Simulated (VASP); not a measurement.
Write the native input for VASP 6.6.1 that does the following.

```yaml
Task: single point
Functional: PBE
Potentials_or_basis: VASP PAW PBE potentials, release 64 (Sc_sv, Al)
Cutoff: 520 eV
k_mesh: 6 × 6 × 2
Occupations: gaussian, width 0.1 eV
Spin: collinear spin
Starting_moments: "[1.0, 0.0, 0.0, 0.0, 0.0, 0.0] μB"
Dipole_correction: no
Further_INCAR_settings: ALGO = Fast; EDIFF = 1e-07; NBANDS = 26
```

The structure of ScAl5 lies in POSCAR:

```
ScAl5
1.0
    2.9669440791      0.0000000000      0.0000000000
   -1.4834720396      2.5694489441      0.0000000000
    0.0000000000      0.0000000000     14.0915215609
Sc Al
1 5
Direct
    0.6666666667      0.3333333333      0.5000000000
    0.3333333333      0.6666666667      0.6729645468
    0.3333333333      0.6666666667      0.0000000000
    0.3333333333      0.6666666667      0.3270354532
    0.6666666667      0.3333333333      0.8332817075
    0.6666666667      0.3333333333      0.1667182925
```

The input as run:

INCAR

```
SYSTEM = ScAl5
PREC = Accurate
ENCUT = 520
EDIFF = 1E-7
ISMEAR = 0
SIGMA = 0.1
LREAL = .False.
LASPH = .True.
NELM = 150
ALGO = Fast
ISIF = 2
LWAVE = .False.
LCHARG = .False.
ISPIN = 2
MAGMOM = 1 0 0 0 0 0
LORBIT = 11
LMAXMIX = 4
GGA = PE
NBANDS = 26
```

KPOINTS

```
regular mesh
0
Gamma
  6 6 2
  0 0 0
```

Potentials or basis: VASP PAW PBE potentials, release 64 (Sc_sv, Al).

Launch:

```console
$ cat potpaw_PBE.64/Sc_sv/POTCAR potpaw_PBE.64/Al/POTCAR > POTCAR
$ mpirun -np 1 vasp_std > vasp.out
```

Results of the run:

The pressure is 0.1 GPa. The largest force is 0.012 eV/Å. The band gap on the k mesh is zero (filled and empty bands overlap). The net moment is 0.00 μB per cell and the valence electrons inside the program's atomic spheres are Sc 9.61; Al 0.78, 0.75 (each value once).

Caveat: the k points lie up to 0.41 Å⁻¹ apart, too coarse for converged energies and pressures of a metal.

It took 98 s on 1 thread of AMD EPYC 9R45 96-Core Processor (Zen 5) (shared host), peak memory 0.27 GiB.
